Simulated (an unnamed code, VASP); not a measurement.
# TaN in VASP and in the unnamed code

```
CELL_PARAMETERS angstrom
2.81810 0.00000 0.00000
-1.40905 2.44055 0.00000
0.00000 0.00000 5.97065
ATOMIC_POSITIONS crystal
Ta 0.33333 0.66667 0.03736
Ta 0.66667 0.33333 0.53736
N 0.33333 0.66667 0.34764
N 0.66667 0.33333 0.84764
```

Alike in both runs: task single point; functional r2SCAN; k mesh 18 × 18 × 8; occupations gaussian, width 0.1 eV; no spin polarisation.

|  | VASP | unnamed code |
| --- | --- | --- |
| version | VASP 6.6.1 | unnamed code |
| potentials or method | VASP PAW PBE potentials, release 64 (Ta_pv, N) | scalar-relativistic, plane waves, PAW |
| plane-wave cutoff (eV) | 520 | 500 |
| valence electrons in the cell | 32 | 36 |

```tsv
	VASP	unnamed code	unnamed code less VASP
gap on the k mesh at the Fermi level (eV)	0.11	0.10	-0.016
least direct gap on the mesh (eV)	0.17	0.14	-0.033
rms of the force components (eV/Å)	0.020	0.001	-0.0190
```

VASP's potentials were made for PBE, not for r2SCAN. Atom by atom the forces differ by 0.020 eV/Å (rms over components). VASP's potentials hold 32 valence electrons a cell and the unnamed code's 36, so a difference there can come from the potentials and not from the codes.

Spin-orbit coupling is off throughout.

Run times:

|  | VASP | unnamed code |
| --- | --- | --- |
| wall time | not given | 48 s |
| run on | 1 core | 1 thread |
| processor | AMD EPYC 9R45 (Zen 5) | Arm Neoverse V2 |
| launch command | `mpirun -np 1 vasp_std > vasp.out` | `dft run input.yaml --threads 1 --pin off --max-ram 2560MiB --backend cpu --events-out ev --progress --plain --runs-dir out` |

Each run was timed once on a shared host, so it is rough. A time includes anything else that the run computed. The unnamed code was a development build.
